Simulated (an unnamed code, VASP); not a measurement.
## Two plane-wave programs on Hf2ZrS6

Contents of INCAR:

```
SYSTEM = Hf2ZrS6
PREC = Accurate ; ENCUT = 600
EDIFF = 1E-6 ; ISMEAR = 0
SIGMA = 0.1 ; LREAL = .FALSE.
LASPH = .TRUE. ; NELM = 80
ALGO = Normal ; ISIF = 3
LWAVE = .FALSE. ; LCHARG = .FALSE.
GGA = PE ; IBRION = 2
NSW = 90 ; EDIFFG = -0.04
```

KPOINTS

```
regular mesh
0
G
  3 3 4
  0 0 0
```

The input POSCAR:

```
Hf2ZrS6
1.0
    6.2298061800      0.0000000000      0.0000000000
   -3.1149030900      5.3951704100      0.0000000000
    0.0000000000      0.0000000000      5.8862571500
Zr Hf S
1 2 6
Direct
    0.0000000000      0.0000000000      0.0000000000
    0.3333333300      0.6666666700      0.0000000000
    0.6666666700      0.3333333300      0.0000000000
    0.6666666700      0.0000000000      0.7620900300
    0.3333333300      0.3333333300      0.7620900300
    0.0000000000      0.6666666700      0.7620900300
    0.3333333300      0.0000000000      0.2379099700
    0.0000000000      0.3333333300      0.2379099700
    0.6666666700      0.6666666700      0.2379099700
```

Input for the unnamed code:

```yaml
crystal:
  lattice:
    - [6.22980618, 0.0, 0.0]
    - [-3.11490309, 5.39517041, 0.0]
    - [0.0, 0.0, 5.88625715]
  atoms:
    - { symbol: Zr, position: [0.0, 0.0, 0.0] }
    - { symbol: Hf, position: [0.33333333, 0.66666667, 0.0] }
    - { symbol: Hf, position: [0.66666667, 0.33333333, 0.0] }
    - { symbol: S, position: [0.66666667, 0.0, 0.76209003] }
    - { symbol: S, position: [0.33333333, 0.33333333, 0.76209003] }
    - { symbol: S, position: [0.0, 0.66666667, 0.76209003] }
    - { symbol: S, position: [0.33333333, 0.0, 0.23790997] }
    - { symbol: S, position: [0.0, 0.33333333, 0.23790997] }
    - { symbol: S, position: [0.66666667, 0.66666667, 0.23790997] }
basis:
  ecutwfc: 420
kpoints:
  mp_grid: { grid: [3, 3, 4] }
hamiltonian:
  xc: pbe
scf:
  occupations: { method: gaussian, width: 0.1 }
  lower_state_search: "off"
output:
  forces: true
  stress: true
  eigenvalues: true
relax:
  adjacent_minimum: "off"
  f_tol: 0.04
  max_steps: 70
  cell: { stress_tol: 0.4 }
```

Alike in both runs: task relaxation of cell and atoms; functional PBE; k mesh 3 × 3 × 4; occupations gaussian, width 0.1 eV; no spin polarisation.

|  | VASP | unnamed code |
| --- | --- | --- |
| version | VASP 6.6.1 | unnamed code |
| potentials or method | VASP PAW PBE potentials, release 64 (Zr_sv, Hf_pv, S) | scalar-relativistic, plane waves, PAW |
| plane-wave cutoff (eV) | 600 | 420 |
| valence electrons in the cell | 68 | 100 |

VASP gave:

* gap on the k mesh at the Fermi level, each at its own relaxed structure (eV): 1.30
* relaxed volume (Å³/atom): 25.07
* relaxed length of the cell vector where the two differ most in proportion (Å): 6.511

Problem. Estimate the unnamed code's values.

Solution. gap on the k mesh at the Fermi level, each at its own relaxed structure (eV): 1.32; relaxed volume (Å³/atom): 25.35; relaxed length of the cell vector where the two differ most in proportion (Å): 6.539.

VASP's potentials hold 68 valence electrons a cell and the unnamed code's 100, so a difference there can come from the potentials and not from the codes.

Neither program's run includes spin-orbit coupling.

Cost of the runs:

|  | unnamed code | VASP |
| --- | --- | --- |
| wall time | 60 s | not given |
| run on | 1 thread | 1 core |
| processor | Arm Neoverse V2 | Intel Xeon 6975P-C (Granite Rapids) |
| launch command | `dft run input.yaml --threads 1 --pin off --max-ram 2560MiB --backend cpu --events-out ev --progress --plain --runs-dir out` | `mpirun -np 1 vasp_std > vasp.out` |

Each time is that of a single run on a shared host, so it is rough. The unnamed code's time covers its whole relaxation, of 7 steps. The unnamed code was a development build. These times show the scale of the cost.
